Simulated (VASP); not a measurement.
Set up this calculation in VASP 6.6.1, as the native input.

* Task: single point
* Functional: PBE
* Potentials or basis: VASP PAW PBE potentials, release 64 (Si, B, Mo_sv)
* Cutoff: 520 eV
* k mesh: 6 × 6 × 6
* Occupations: gaussian, width 0.1 eV
* Spin: no spin polarisation
* Dipole correction: no
* Further INCAR settings: ALGO = Normal; EDIFF = 1e-06; NBANDS = 24

The structure of SiB4Mo lies in POSCAR:

```
SiB4Mo
1.0
    0.0000000000      2.9545370563      2.9545370563
    2.9545370563      0.0000000000      2.9545370563
    2.9545370563      2.9545370563      0.0000000000
Si B Mo
1 4 1
Direct
    0.0000000000      0.0000000000      0.0000000000
    0.8343246043      0.3885584652      0.3885584652
    0.3885584652      0.3885584652      0.3885584652
    0.3885584652      0.8343246043      0.3885584652
    0.3885584652      0.3885584652      0.8343246043
    0.7500000000      0.7500000000      0.7500000000
```

The cell was generated, and may not be a known phase.

One way to write it, as run:

INCAR

```
SYSTEM = SiB4Mo
PREC     = Accurate       ! precision mode
ENCUT    = 520            ! plane-wave cutoff, eV
EDIFF    = 1E-6           ! SCF threshold, eV
ISMEAR   = 0              ! smearing method
SIGMA    = 0.1            ! smearing width, eV
LREAL    = .FALSE.        ! projectors in reciprocal space
LASPH    = .TRUE.         ! aspherical terms in the spheres
NELM     = 80             ! most SCF steps
ALGO     = Normal         ! electronic algorithm
ISIF     = 2              ! what is computed and relaxed
LWAVE    = .FALSE.        ! write WAVECAR
LCHARG   = .TRUE.         ! write CHGCAR
GGA      = PE             ! functional
LELF     = .TRUE.         ! ELF
LVHAR    = .TRUE.       
NBANDS   = 24             ! bands
```

KPOINTS

```
regular mesh
0
G
  6 6 6
  0 0 0
```

Potentials or basis: VASP PAW PBE potentials, release 64 (Si, B, Mo_sv).

Launch:

```sh
$ cat potpaw_PBE.64/Si/POTCAR potpaw_PBE.64/B/POTCAR potpaw_PBE.64/Mo_sv/POTCAR > POTCAR
$ mpirun -np 1 vasp_std > vasp.out
```

Results of the run:

| Property | Result |
| --- | --- |
| Pressure | 0.1 GPa |
| Largest force | 0.062 eV/Å |
| Band gap on the k mesh | zero (bands 15 and 16 overlap by 0.39 eV) |

It took 27 s on 1 thread of Intel Xeon 8481C, with other jobs on the host, peak memory 0.18 GiB.
